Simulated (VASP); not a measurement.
# BaTiO3 (P4mm) in VASP: a series of runs, part 2 of 2

VASP 6.6.1. The steps go on from the part before.

## (3) Single point, r2SCAN

This run uses another cell than the first one, of 12.98 Å³/atom.

The input, POSCAR:

```
BaTiO3
1.0
    3.9727519220      0.0000000000      0.0000000000
    0.0000000000      3.9727519220      0.0000000000
    0.0000000000      0.0000000000      4.1114104884
Ba Ti O
1 1 3
Direct
    0.5000000000      0.5000000000      0.5849745974
    0.0000000000      0.0000000000      0.1030751045
    0.0000000000      0.5000000000      0.0629584899
    0.5000000000      0.0000000000      0.0629584899
    0.0000000000      0.0000000000      0.5460303084
```

The input, INCAR.step1:

```
SYSTEM = BaTiO3
PREC     = Accurate       ! precision mode
ENCUT    = 660            ! plane-wave cutoff, eV
ISMEAR   = 0              ! smearing method
SIGMA    = 0.02           ! smearing width, eV
LREAL    = .FALSE.        ! projectors in reciprocal space
LASPH    = .TRUE.         ! aspherical terms in the spheres
NELM     = 120            ! most SCF steps
NBANDS   = 28             ! bands
GGA      = PE             ! functional
ALGO     = Normal         ! electronic algorithm
EDIFF    = 1E-5           ! SCF threshold, eV
LWAVE    = .TRUE.         ! write WAVECAR
LCHARG   = .FALSE.        ! write CHGCAR
GGA_COMPAT= .FALSE.
```

The input, INCAR.step2:

```
SYSTEM = BaTiO3
PREC     = Accurate       ! precision mode
ENCUT    = 660            ! plane-wave cutoff, eV
EDIFF    = 1E-6           ! SCF threshold, eV
ISMEAR   = 0              ! smearing method
SIGMA    = 0.02           ! smearing width, eV
LREAL    = .FALSE.        ! projectors in reciprocal space
LASPH    = .TRUE.         ! aspherical terms in the spheres
NELM     = 120            ! most SCF steps
ALGO     = Normal         ! electronic algorithm
ISIF     = 2              ! what is computed and relaxed
LWAVE    = .FALSE.        ! write WAVECAR
LCHARG   = .FALSE.        ! write CHGCAR
METAGGA  = R2SCAN         ! meta-GGA
LMIXTAU  = .TRUE.       
NBANDS   = 28             ! bands
ISTART   = 1            
GGA_COMPAT= .FALSE.
```

The input, KPOINTS:

```
Automatic mesh
0
G
  8 8 8
  0 0 0
```

Potentials or basis: VASP PAW PBE potentials, release 64 (Ba_sv, Ti_sv, O).

The run is started by

```sh
cat potpaw_PBE.64/Ba_sv/POTCAR potpaw_PBE.64/Ti_sv/POTCAR potpaw_PBE.64/O/POTCAR > POTCAR
cp INCAR.step1 INCAR
mpirun -np 1 vasp_std > vasp.out
cp INCAR.step2 INCAR
mpirun -np 1 vasp_std > vasp.out
```

OUTCAR:

```text
SYSTEM = BaTiO3
   PREC = Accurate
   ENCUT = 660
   EDIFF = 1E-6
   ISMEAR = 0
   LREAL = .FALSE.
   LASPH = .TRUE.
   NELM = 120
   ISIF = 2
   METAGGA = R2SCAN
   ISTART = 1

 ion  position               nearest neighbor table
   1  0.500  0.500  0.585-   3 2.79   4 2.79   4 2.79   3 2.79   5 2.81   5 2.81   5 2.81   5 2.81
                             3 2.92   4 2.92   3 2.92   4 2.92   2 3.44   2 3.44   2 3.44   2 3.44
   2  0.000  0.000  0.103-   5 1.82   4 1.99   3 1.99   3 1.99   4 1.99   5 2.29   1 3.44   1 3.44
                             1 3.44   1 3.44   1 3.53   1 3.53   1 3.53   1 3.53
   3  0.000  0.500  0.063-   2 1.99   2 1.99   1 2.79   1 2.79   1 2.92   1 2.92
   4  0.500  0.000  0.063-   2 1.99   2 1.99   1 2.79   1 2.79   1 2.92   1 2.92
   5  0.000  0.000  0.546-   2 1.82   2 2.29   1 2.81   1 2.81   1 2.81   1 2.81

  LATTYP: Found a simple tetragonal cell.
 ALAT       =     3.9727519220
 C/A-ratio  =     1.0349023974

  Lattice vectors:

 A1 = (   3.9727519220,   0.0000000000,   0.0000000000)
 A2 = (   0.0000000000,   3.9727519220,   0.0000000000)
 A3 = (   0.0000000000,   0.0000000000,   4.1114104884)
[... 176 lines left out ...]
  ext. energy  EPLUGINS =         0.00000000
  ---------------------------------------------------
  free energy    TOTEN  =       -74.27473056 eV

  energy without entropy =      -74.27473056  energy(sigma->0) =      -74.27473056

 E-fermi :   3.7340     XC(G=0): -11.8312

 val. band max:        3.5959261760   @ k =   0.5000   0.5000   0.5000
 cond. band min:       5.8072673033   @ k =   0.0000   0.0000   0.0000
 fundamental gap:      2.2113411273
 Fermi energy:         3.7339682288

 k-point     1 :       0.0000    0.0000    0.0000
  band No.  band energies     occupation
      1     -55.2059      2.00000
      2     -30.4754      2.00000
      3     -30.3601      2.00000
      4     -30.3601      2.00000
      5     -22.1102      2.00000
      6     -14.3967      2.00000
[... 733 lines left out ...]
     27      12.0023      0.00000
     28      12.8222      0.00000

 [... further k-points ...]
[... 5 lines left out ...]
  --------------------------------------------------------------------------------------
  -------------------------------------------------------------------------------------
  Total        0.6767890      0.6767890      0.7597346      0.0000000     -0.0000000      0.0000000
  in kB       16.7105269     16.7105269     18.7585280      0.0000000     -0.0000000      0.0000000
  external PRESSURE =      17.3931940 kB  Pullay stress =       0.0000000 kB

 VOLUME and BASIS-vectors are now :
 -----------------------------------------------------------------------------
  energy-cutoff  :      660.00
  volume of cell :       64.89
      direct lattice vectors                 reciprocal lattice vectors
     3.972751922  0.000000000  0.000000000     0.251714685  0.000000000  0.000000000
     0.000000000  3.972751922  0.000000000     0.000000000  0.251714685  0.000000000
     0.000000000  0.000000000  4.111410488     0.000000000  0.000000000  0.243225531

 POSITION                                       TOTAL-FORCE (eV/Angst)
 -----------------------------------------------------------------------------------
      1.98638      1.98638      2.40507        -0.000000      0.000000     -0.028517
      0.00000      0.00000      0.42378         0.000000     -0.000000     -0.167289
      0.00000      1.98638      0.25885        -0.000000     -0.000000      0.017339
      1.98638      0.00000      0.25885        -0.000000     -0.000000      0.017339
      0.00000      0.00000      2.24495        -0.000000     -0.000000      0.161128
 -----------------------------------------------------------------------------------
    total drift:                               -0.000000     -0.000000     -0.005304

  FREE ENERGIE OF THE ION-ELECTRON SYSTEM (eV)
  ---------------------------------------------------
  free  energy   TOTEN  =       -74.2747305581 eV

  energy  without entropy=      -74.2747305581  energy(sigma->0) =      -74.27473056
```

OSZICAR.step1:

```text
N       E                     dE             d eps       ncg     rms          rms(c)
DAV:   1     0.477703874489E+03    0.47770E+03   -0.22367E+04  4200   0.180E+03
DAV:   2     0.360452395316E+01   -0.47410E+03   -0.44980E+03  4668   0.466E+02
DAV:   3    -0.484822946609E+02   -0.52087E+02   -0.51571E+02  5852   0.149E+02
DAV:   4    -0.506507968110E+02   -0.21685E+01   -0.21637E+01  6336   0.274E+01
DAV:   5    -0.506906854914E+02   -0.39889E-01   -0.39880E-01  5700   0.325E+00    0.236E+01
DAV:   6    -0.402346880113E+02    0.10456E+02   -0.55891E+01  6096   0.679E+01    0.101E+01
DAV:   7    -0.401905177694E+02    0.44170E-01   -0.10671E+01  5688   0.244E+01    0.711E+00
DAV:   8    -0.400115826530E+02    0.17894E+00   -0.62814E-01  5216   0.741E+00    0.358E+00
DAV:   9    -0.400484078454E+02   -0.36825E-01   -0.34321E-01  6136   0.508E+00    0.157E+00
DAV:  10    -0.400247326079E+02    0.23675E-01   -0.13374E-01  5008   0.382E+00    0.515E-01
DAV:  11    -0.400222705499E+02    0.24621E-02   -0.11331E-02  6180   0.790E-01    0.199E-01
DAV:  12    -0.400217541160E+02    0.51643E-03   -0.22617E-03  5420   0.373E-01    0.373E-02
DAV:  13    -0.400217717790E+02   -0.17663E-04   -0.17909E-04  5300   0.110E-01    0.243E-02
DAV:  14    -0.400217678794E+02    0.38996E-05   -0.50691E-05  4868   0.591E-02
   1 F= -.40021768E+02 E0= -.40021768E+02  d E =-.160547E-16
```

It took 15 min on 1 thread of Oxide Virtual Turin-like, shared host; peak memory 0.32 GiB.

Results:

- Free energy: -74.2747 eV
- Pressure: 1.7 GPa
- Largest force: 0.167 eV/Å
- Band gap on the k mesh: 2.21 eV (least direct gap 2.71 eV)

Forces in eV/Å, atoms in the order of the input:
```
Ba   0.000  0.000 -0.029
Ti   0.000  0.000 -0.167
O    0.000  0.000  0.017
O    0.000  0.000  0.017
O    0.000  0.000  0.161
```

Levels at points of the mesh, in eV from the valence-band top:
```tsv
k point	band 16	band 17	band 18	band 19	band 20	band 21	band 22	band 23	band 24	band 25
(0.00, 0.00, 0.00)	-1.61	-1.32	-0.73	-0.50	-0.50	2.21	2.69	2.69	4.38	4.57
(0.50, 0.00, 0.00)	-2.01	-1.95	-1.72	-1.41	-1.22	2.79	3.90	3.98	4.46	6.14
(0.50, 0.50, 0.00)	-2.95	-2.02	-1.13	-1.13	-0.07	4.01	4.01	4.39	4.78	8.11
(0.00, 0.00, 0.50)	-2.13	-2.05	-2.03	-0.76	-0.76	2.35	3.91	3.91	4.37	6.42
(0.50, 0.00, 0.50)	-2.69	-1.87	-1.10	-1.04	-0.42	3.92	3.94	4.26	5.25	7.84
(0.50, 0.50, 0.50)	-2.60	-2.60	-0.34	-0.34	0.00	4.50	4.50	4.59	6.84	7.20
```

Caveat: the PAW data sets were made with another functional, which shifts forces and pressure a little; spin-orbit coupling is left out, which moves the levels of the heavy elements. A k mesh can miss the band edges.
